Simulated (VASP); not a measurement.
# LaAl3N2 (Fmm2) in VASP: single point with PBE

Aim: the single point of LaAl3N2 with PBE.

Everything below comes from runs of VASP 6.6.1. Logs are shortened: lines on timing, memory, paths and dates and some standing lists are left out, and cuts for length are marked.

## Step 1: The cell of the first run

It takes space group Fmm2 (No. 42, orthorhombic). The conventional cell has a = 5.525 Å, b = 6.110 Å, c = 11.909 Å, α = 90.00°, β = 90.00°, γ = 90.00°. Within 3.5 Å of La (site symmetry mm2) lie 4 N at 2.63 Å and 8 Al at 3.03 to 3.39 Å. Within 2.8 Å of Al (site symmetry mm2) lie 4 N at 2.10 Å and 2 Al at 2.55 Å. Al (site symmetry m) has 2 N at 2.01 Å and 4 Al at 2.55 to 2.81 Å within 2.9 Å. N (site symmetry 2) has 4 Al at 2.01 to 2.10 Å and 2 La at 2.63 Å and 2 N at 2.76 Å within 2.8 Å.

The cell was generated, and may not be a known phase.

## Step 2: Single point, PBE

File INCAR:

```
SYSTEM = LaAl3N2
PREC = Accurate
ENCUT = 600
EDIFF = 1E-6
ISMEAR = 0
SIGMA = 0.1
LREAL = .False.
LASPH = .True.
NELM = 200
ALGO = Normal
ISIF = 2
LWAVE = .False.
LCHARG = .False.
GGA = PE
NBANDS = 24
GGA_COMPAT = .False.
LMAXMIX = 6
```

File KPOINTS:

```
regular mesh
0
Gamma
  4 4 4
  0 0 0
```

File POSCAR:

```
LaAl3N2
1.0
    0.0000000000      3.0550624107      5.9544040052
    2.7626424169      0.0000000000      5.9544040052
    2.7626424169      3.0550624107      0.0000000000
La Al N
1 3 2
Direct
    0.8156390780      0.8156390780      0.1843609220
    0.2114440578      0.2114440578      0.7885559422
    0.7676840243      0.3479383783      0.6520616217
    0.3479383783      0.7676840243      0.2323159757
    0.1786471658      0.1786471658      0.3213528342
    0.6786471658      0.6786471658      0.8213528342
```

Potentials or basis: VASP PAW PBE potentials, release 64 (La, Al, N).

The run is started by

```bash
$ cat potpaw_PBE.64/La/POTCAR potpaw_PBE.64/Al/POTCAR potpaw_PBE.64/N/POTCAR > POTCAR
$ mpirun -np 1 vasp_std > vasp.out
```

OUTCAR:

```text
SYSTEM = LaAl3N2
   PREC = Accurate
   ENCUT = 600
   EDIFF = 1E-6
   ISMEAR = 0
   LREAL = .False.
   LASPH = .True.
   NELM = 200
   ISIF = 2
   GGA = PE

 ion  position               nearest neighbor table
   1  0.816  0.816  0.184-   6 2.63   6 2.63   5 2.63   5 2.63   2 3.03   2 3.03   2 3.30   2 3.30
                             4 3.33   3 3.33   4 3.39   3 3.39
   2  0.211  0.211  0.789-   5 2.10   5 2.10   6 2.10   6 2.10   4 2.55   3 2.55   1 3.03   1 3.03
                             1 3.30   1 3.30
   3  0.768  0.348  0.652-   5 2.01   6 2.01   2 2.55   4 2.56   4 2.81   4 2.81   1 3.33   1 3.39

   4  0.348  0.768  0.232-   5 2.01   6 2.01   2 2.55   3 2.56   3 2.81   3 2.81   1 3.33   1 3.39

   5  0.179  0.179  0.321-   4 2.01   3 2.01   2 2.10   2 2.10   1 2.63   1 2.63
   6  0.679  0.679  0.821-   4 2.01   3 2.01   2 2.10   2 2.10   1 2.63   1 2.63

  LATTYP: Found a face centered orthorhombic cell.
 ALAT       =     5.5252848338
 B/A-ratio  =     1.1058479346
 C/A-ratio  =     2.1553292488

  Lattice vectors:

 A1 = (   0.0000000000,   3.0550624107,   5.9544040052)
 A2 = (   2.7626424169,   0.0000000000,   5.9544040052)
 A3 = (   2.7626424169,   3.0550624107,   0.0000000000)

Analysis of symmetry for initial positions (statically):
=====================================================================
 Subroutine PRICEL returns:
 Original cell was already a primitive cell.

 Routine SETGRP: Setting up the symmetry group for a
 face centered orthorhombic supercell.

 Subroutine GETGRP returns: Found  4 space group operations
 (whereof  4 operations were pure point group operations)
 out of a pool of  8 trial point group operations.

The static configuration has the point symmetry C_2v.

Analysis of symmetry for dynamics (positions and initial velocities):
=====================================================================
 Subroutine PRICEL returns:
 Original cell was already a primitive cell.

 Routine SETGRP: Setting up the symmetry group for a
 face centered orthorhombic supercell.

 Subroutine GETGRP returns: Found  4 space group operations
 (whereof  4 operations were pure point group operations)
 out of a pool of  8 trial point group operations.

The dynamic configuration has the point symmetry C_2v.

 Subroutine INISYM returns: Found  4 space group operations
 (whereof  4 operations are pure point group operations),
 and found     1 'primitive' translations

[... 95 lines left out ...]
   EDIFF  = 0.1E-05   stopping-criterion for ELM
   LREAL  =      F    real-space projection
   EDIFFG = 0.1E-04   stopping-criterion for IOM
   NSW    =      0    number of steps for IOM
   IBRION =     -1    ionic relax: 0-MD 1-quasi-New 2-CG
   NFREE  =      0    steps in history (QN), initial steepest desc. (CG)
   ISIF   =      2    stress and relaxation
   ISYM   =      2    0-nonsym 1-usesym 2-fastsym
   POTIM  = 0.5000    time-step for ionic-motion
   TEBEG  =    0.0;   TEEND  =   0.0 temperature during run
   PSTRESS=    0.0 pullay stress
   NELECT =      30.0000    total number of electrons
   NUPDOWN=      -1.0000    fix difference up-down
   EMIN   =  10.00;   EMAX   =-10.00  energy-range for DOS
   EFERMI =   0.00;   METHOD = LEGACY
   ISMEAR =     0;   SIGMA  =   0.10  broadening in eV -4-tet -1-fermi 0-gaus
   EFERMI_NEDOS =   21; number of points for ismear=-14 and -15
   IALGO  =     38    algorithm
   IMIX   =      4    mixing-type and parameters
     AMIX     =   0.40;   BMIX     =  1.00
     AMIX_MAG =   1.60;   BMIX_MAG =  1.00
  volume/ion in A,a.u.               =      16.75       113.05
  Fermi-wavevector in a.u.,A,eV,Ry     =   1.094068  2.067488 16.285960  1.196984
  Thomas-Fermi vector in A             =   2.230365
   LORBIT       =      0    0 simple, 1 ext, 2 COOP (PROOUT), +10 PAW based schemes
   GGA     = PE    functional components
   LHFCALC =     F    Hartree Fock is set to
   AEXX    =    0.0000 exact exchange contribution
   IVDW    =     0    specifies the selected vdW correction
   LEPSILON=     F    determine dielectric tensor
   LRPA    =     F    only Hartree local field effects (RPA)
 non-spin polarized calculation
 Gauss-broadening in eV      SIGMA  =   0.10
  energy-cutoff  :      600.00
  volume of cell :      100.51
 maximum number of plane-waves:      3380
 NGX is ok and might be reduce to    54

 number of electron      30.0000001 magnetization

 Free energy of the ion-electron system (eV)
  ---------------------------------------------------
  ext. energy  EPLUGINS =         0.00000000
  ---------------------------------------------------
  free energy    TOTEN  =       -35.61781067 eV

  energy without entropy =      -35.60805043  energy(sigma->0) =      -35.61293055

 E-fermi :   7.6261     XC(G=0): -10.0766

 val. band max:        7.6010036348   @ k =  -0.2500   0.2500   0.5000
 cond. band min:       7.6652257467   @ k =   0.2500   0.2500   0.0000
 fundamental gap:      0.0642221118
 Fermi energy:         7.6261283891

 k-point     1 :       0.0000    0.0000    0.0000
  band No.  band energies     occupation
      1     -25.1087      2.00000
      2      -9.9778      2.00000
      3      -8.8612      2.00000
      4      -8.7929      2.00000
      5      -7.5766      2.00000
      6      -6.5846      2.00000
[... 475 lines left out ...]
     23       9.8775      0.00000
     24      10.0774      0.00000

------------------------ aborting loop because EDIFF is reached ----------------------------------------

  FORCE on cell =-STRESS in cart. coord.  units (eV):
  Direction    XX          YY          ZZ          XY          YZ          ZX
  --------------------------------------------------------------------------------------
  -------------------------------------------------------------------------------------
  Total       -0.1286051     -0.0641640     -0.0674758      0.0000000      0.0000000      0.0000000
  in kB       -2.0500092     -1.0227961     -1.0755873      0.0000000      0.0000000      0.0000000
  external PRESSURE =      -1.3827976 kB  Pullay stress =       0.0000000 kB

 VOLUME and BASIS-vectors are now :
 -----------------------------------------------------------------------------
  energy-cutoff  :      600.00
  volume of cell :      100.51
      direct lattice vectors                 reciprocal lattice vectors
     0.000000000  3.055062411  5.954404005    -0.180986145  0.163662778  0.083971460
     2.762642417  0.000000000  5.954404005     0.180986145 -0.163662778  0.083971460
     2.762642417  3.055062411  0.000000000     0.180986145  0.163662778 -0.083971460

 POSITION                                       TOTAL-FORCE (eV/Angst)
 -----------------------------------------------------------------------------------
      2.76264      3.05506      9.71329         0.000000      0.000000     -0.020585
      2.76264      3.05506      2.51805         0.000000      0.000000      0.002102
      2.76264      4.33741      6.64287         0.000000      0.001566      0.002333
      2.76264      1.77271      6.64287         0.000000     -0.001566      0.002333
      1.38132      1.52753      2.12747        -0.000000      0.000000      0.006908
      4.14396      4.58259      8.08188         0.000000      0.000000      0.006908
 -----------------------------------------------------------------------------------
    total drift:                                0.000001     -0.000000     -0.001362

  FREE ENERGIE OF THE ION-ELECTRON SYSTEM (eV)
  ---------------------------------------------------
  free  energy   TOTEN  =       -35.6178106698 eV

  energy  without entropy=      -35.6080504267  energy(sigma->0) =      -35.61293055
```

OSZICAR:

```text
N       E                     dE             d eps       ncg     rms          rms(c)
DAV:   1     0.261470579451E+03    0.26147E+03   -0.12542E+04   880   0.166E+03
DAV:   2     0.175105922528E+02   -0.24396E+03   -0.21512E+03  1128   0.279E+02
DAV:   3    -0.369869947598E+02   -0.54498E+02   -0.51814E+02  1248   0.140E+02
DAV:   4    -0.405713844031E+02   -0.35844E+01   -0.35452E+01  1536   0.377E+01
DAV:   5    -0.406974987132E+02   -0.12611E+00   -0.12594E+00  1216   0.571E+00    0.121E+01
DAV:   6    -0.355843435961E+02    0.51132E+01   -0.36816E+01  1352   0.302E+01    0.502E+00
DAV:   7    -0.356654259623E+02   -0.81082E-01   -0.33010E+00  1432   0.143E+01    0.333E+00
DAV:   8    -0.356329106677E+02    0.32515E-01   -0.48783E-01  1344   0.382E+00    0.119E+00
DAV:   9    -0.356171242967E+02    0.15786E-01   -0.12699E-01  1448   0.223E+00    0.297E-01
DAV:  10    -0.356176710960E+02   -0.54680E-03   -0.15579E-02  1192   0.790E-01    0.119E-01
DAV:  11    -0.356178422373E+02   -0.17114E-03   -0.16649E-03  1336   0.306E-01    0.881E-02
DAV:  12    -0.356178207956E+02    0.21442E-04   -0.87121E-04  1280   0.153E-01    0.274E-02
DAV:  13    -0.356178104828E+02    0.10313E-04   -0.16565E-04  1336   0.830E-02    0.125E-02
DAV:  14    -0.356178107053E+02   -0.22251E-06   -0.15025E-05  1264   0.275E-02    0.561E-03
DAV:  15    -0.356178106698E+02    0.35549E-07   -0.48008E-06  1040   0.119E-02
   1 F= -.35617811E+02 E0= -.35612931E+02  d E =-.976024E-02
```

stdout:

```text
POSCAR found type information on POSCAR LaAlN
 POSCAR found :  3 types and       6 ions
 scaLAPACK will be used
 LDA part: xc-table for (Slater+PW92), standard interpolation
 POSCAR, INCAR and KPOINTS ok, starting setup
 FFT: planning ... GRIDC
 FFT: planning ... GRID_SOFT
 FFT: planning ... GRID
 WAVECAR not read
 entering main loop
```

It took 64 s on 1 thread of Intel Xeon 8481C, shared host; peak memory 0.36 GiB.

What came out:

```yaml
Free_energy: -35.6178 eV
Pressure: -0.1 GPa
Largest_force: 0.021 eV/Å
Band_gap_on_the_k_mesh: zero (bands 15 and 16 overlap by 0.72 eV)
```

Forces in eV/Å, atoms in the order of the input:
```
La   0.000  0.000 -0.021
Al   0.000  0.000  0.002
Al   0.000  0.002  0.002
Al   0.000 -0.002  0.002
N    0.000  0.000  0.007
N    0.000  0.000  0.007
```

Levels at points of the mesh, in eV from the Fermi level:
```
           k point  band 11  band 12  band 13  band 14  band 15  band 16  band 17  band 18  band 19  band 20
(0.00, 0.00, 0.00)    -4.54    -3.14    -2.27    -1.19     0.23     1.25     1.28     1.43     1.99     2.06
(0.50, 0.00, 0.00)    -4.27    -4.00    -2.84    -1.60     0.08     0.75     1.14     1.63     1.98     2.10
(0.50, 0.50, 0.00)    -3.38    -3.14    -2.26    -1.82    -0.63     0.62     0.94     1.45     1.87     1.93
(0.50, 0.00, 0.50)    -3.02    -2.51    -1.85    -1.62    -1.20    -0.28     0.11     1.95     2.02     2.06
(0.00, 0.50, 0.50)    -3.06    -2.51    -1.85    -1.66    -1.45    -0.26     0.24     1.93     2.02     2.08
```

Caveat: the k points lie up to 0.41 Å⁻¹ apart, too coarse for converged energies and pressures of a metal; spin-orbit coupling is left out, which moves the levels of the heavy elements.

The gap in the log of VASP goes by the Fermi energy; the results here count the filled bands.